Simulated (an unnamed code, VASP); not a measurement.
**Two plane-wave programs on Sn3Se**

INCAR

```
SYSTEM = Sn3Se
ALGO = Normal
EDIFF = 1E-6
ENCUT = 520
GGA = PE
ISIF = 2
ISMEAR = 0
LASPH = .TRUE.
LCHARG = .FALSE.
LREAL = .FALSE.
LWAVE = .FALSE.
NBANDS = 32
NELM = 80
PREC = Accurate
SIGMA = 0.15
```

KPOINTS

```
k-points
0
G
  10 10 10
  0 0 0
```

The input POSCAR:

```
Sn3Se
1.0
    4.7527271798      0.0000000000      0.0000000000
    0.0000000000      4.7527271798      0.0000000000
    0.0000000000      0.0000000000      4.7527271798
Sn Se
3 1
Direct
    0.0000000000      0.5263006891      0.5000000000
    0.5000000000      0.0263006891      0.5000000000
    0.5000000000      0.5263006891      0.0000000000
    0.0000000000      0.0000000000      0.0000000000
```

Input for the unnamed code:

```yaml
crystal:
  lattice:
    - [4.7527271798, 0.0, 0.0]
    - [0.0, 4.7527271798, 0.0]
    - [0.0, 0.0, 4.7527271798]
  atoms:
    - { symbol: Sn, position: [0.0, 0.5263006891, 0.5] }
    - { symbol: Sn, position: [0.5, 0.0263006891, 0.5] }
    - { symbol: Sn, position: [0.5, 0.5263006891, 0.0] }
    - { symbol: Se, position: [0.0, 0.0, 0.0] }
basis:
  ecutwfc: 420
kpoints:
  mp_grid: { grid: [10, 10, 10] }
hamiltonian:
  xc: pbe
scf:
  occupations: { method: gaussian, width: 0.15 }
output:
  forces: true
  stress: true
  eigenvalues: true
```

Change from the starting cell: all Sn atoms moved +0.125 Å, as atom 1 along Cartesian [0 1 0].

Alike in both runs: task single point; functional PBE; k mesh 10 × 10 × 10; occupations gaussian, width 0.15 eV; no spin polarisation.

```csv
,VASP,unnamed code
version,VASP 6.6.1,unnamed code
potentials or method,"VASP PAW PBE potentials, release 64 (Sn_d, Se)","scalar-relativistic, plane waves, PAW"
plane-wave cutoff (eV),520,420
valence electrons in the cell,48,58
```

VASP gave:

* gap on the k mesh at the Fermi level (eV): none
* pressure (GPa): 0.0
* traceless stress, the component that is largest in VASP (GPa): -0.06
* rms of the force components (eV/Å): 0.025

Problem. Estimate the unnamed code's values.

Solution. gap on the k mesh at the Fermi level (eV): none; pressure (GPa): 0.1; traceless stress, the component that is largest in VASP (GPa): -0.06; rms of the force components (eV/Å): 0.025.

Atom by atom the forces differ by 0.000 eV/Å (rms over components). A gap of «none» marks a metal or a gap that the smearing closes. VASP's potentials hold 48 valence electrons a cell and the unnamed code's 58, so a difference there can come from the potentials and not from the codes.

Time and hardware:

|  | unnamed code | VASP |
| --- | --- | --- |
| wall time | 34 s | not given |
| run on | 1 thread | 1 core |
| processor | Intel Xeon Platinum 8259CL (Skylake/Cascade Lake) | Intel Xeon Platinum 8375C (Ice Lake) |
| launch command | `dft run input.yaml --threads 1 --pin off --max-ram 2560MiB --backend cpu --events-out ev --progress --plain --runs-dir out` | `mpirun -np 1 vasp_std > vasp.out` |

Each run was timed once on a shared host, so it is rough. A run may also have computed things that aren't shown. The unnamed code was a development build.
